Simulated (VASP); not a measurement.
SnGeSe3:

```
Sn Ge Se
1.0
     3.25546    1.87954    4.40798
    -3.25546    1.87954    4.40798
     0.00000   -3.75908    4.40798
Sn Ge Se
1 1 3
Direct
  0.00000 0.00000 0.00000
  0.50000 0.50000 0.50000
  0.50000 0.50000 0.00000
  0.00000 0.50000 0.50000
  0.50000 0.00000 0.50000
```

The cell was generated, and may not be a known phase.

| Quantity | Value |
| --- | --- |
| Program | VASP 6.6.1 |
| Task | relaxation of cell and atoms |
| Functional | PBE |
| Potentials or basis | VASP PAW PBE potentials, release 64 (Sn_d, Ge_d, Se) |
| Cutoff | 500 eV |
| k mesh | 3 × 3 × 3 |
| Occupations | gaussian, width 0.15 eV |
| Spin | no spin polarisation |

At the start: pressure -5.1 GPa; volume 32.37 Å³/atom.

How do energy, volume and symmetry change on relaxing?

Over 5 steps the energy falls by 92.2 meV/atom and the volume is 27.33 Å³/atom (-15.5 %); space group R-3m (No. 166, to 0.1 Å) before and after.

Step by step:
| step | energy change (eV) | largest force (eV/Å) | pressure (GPa) | volume (Å³) |
| --- | --- | --- | --- | --- |
| 1 | 0.0000 | 0.0000 | -5.05 | 161.83 |
| 2 | -0.4285 | 0.0000 | -0.26 | 139.08 |
| 3 | -0.4292 | 0.0000 | 0.01 | 138.26 |
| 4 | -0.4514 | 0.0000 | 0.02 | 137.52 |
| 5 | -0.4608 | 0.0000 | 0.08 | 136.67 |

Final structure:
```yaml
crystal:
  lattice:
    - [3.12348, 1.80334, 4.04384]
    - [-3.12348, 1.80334, 4.04384]
    - [0.00000, -3.60669, 4.04384]
  atoms:
    - { symbol: Sn, position: [0.00000, 0.00000, 0.00000] }
    - { symbol: Ge, position: [0.50000, 0.50000, 0.50000] }
    - { symbol: Se, position: [0.50000, 0.50000, 0.00000] }
    - { symbol: Se, position: [0.00000, 0.50000, 0.50000] }
    - { symbol: Se, position: [0.50000, 0.00000, 0.50000] }
```

Caveat: the k points lie up to 0.42 Å⁻¹ apart in the final cell, too coarse for converged energies and pressures of a metal; the volume moved by over 15 % at a fixed basis, so the end points are rough.

Cost: the PBE cell relaxation behind this (5 atoms in its input) took 3.6 min (wall time) on one MPI rank of Intel Xeon (Emerald Rapids). Command: `mpirun -np 1 vasp_std > vasp.out`. The host was shared with other jobs.
